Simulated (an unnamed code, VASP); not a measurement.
**Two plane-wave programs on Ti**

INCAR

```
SYSTEM = Ti
ALGO = Normal
EDIFF = 1E-6
ENCUT = 520
GGA = RE
ISIF = 2
ISMEAR = -1
ISPIN = 2
LASPH = .TRUE.
LCHARG = .FALSE.
LMAXMIX = 4
LORBIT = 11
LREAL = .FALSE.
LWAVE = .FALSE.
MAGMOM = 1 1
NBANDS = 23
NELM = 150
PREC = Accurate
SIGMA = 0.05
```

Contents of KPOINTS:

```
k-points
0
G
  20 20 11
  0 0 0
```

File POSCAR:

```
Ti
1.0
    2.9598162616      0.0000000000      0.0000000000
   -1.4799081308      2.5632760730      0.0000000000
    0.0000000000      0.0000000000      4.6832121787
Ti
2
Direct
    0.3333333333      0.6666666667      0.2500000000
    0.6666666667      0.3333333333      0.7500000000
```

Input for the unnamed code:

```yaml
crystal:
  lattice:
    - [2.9598162615, 0.0, 0.0]
    - [-1.4799081307, 2.563276073, 0.0]
    - [0.0, 0.0, 4.6832121803]
  atoms:
    - { symbol: Ti, position: [0.3333333333, 0.6666666667, 0.25], spin: 1.0 }
    - { symbol: Ti, position: [0.6666666667, 0.3333333333, 0.75], spin: 1.0 }
hamiltonian:
  xc: revpbe
  pseudopotentials:
    kind: paw
    paw:
      Ti: "pseudopotentials/Ti.paw"
basis:
  ecutwfc: 420
  fft_grid_basis: typed
kpoints:
  mp_grid: { grid: [20, 20, 11], shift: [0, 0, 0] }
magnetization:
  spin_polarized: true
scf:
  occupations: { method: fermi_dirac, width: 0.05 }
```

Alike in both runs: task single point; functional revPBE; k mesh 20 × 20 × 11; occupations fermi-dirac, width 0.05 eV; collinear spin.

|  | VASP | unnamed code |
| --- | --- | --- |
| version | VASP 6.6.1 | unnamed code |
| potentials or method | VASP PAW PBE potentials, release 64 (Ti_sv) | plane waves (420 eV) with PAW, scalar-relativistic |
| plane-wave cutoff (eV) | 520 | 420 |
| valence electrons in the cell | 24 | 24 |

```tsv
	VASP	unnamed code	unnamed code less VASP
net moment per atom (μB)	0.00	0.00	0.000
```

VASP's potentials were made for PBE, not for revPBE. With one functional, cell and mesh, what is left measures potentials, basis and numerics. The unnamed code's warnings: seeded moment not kept.
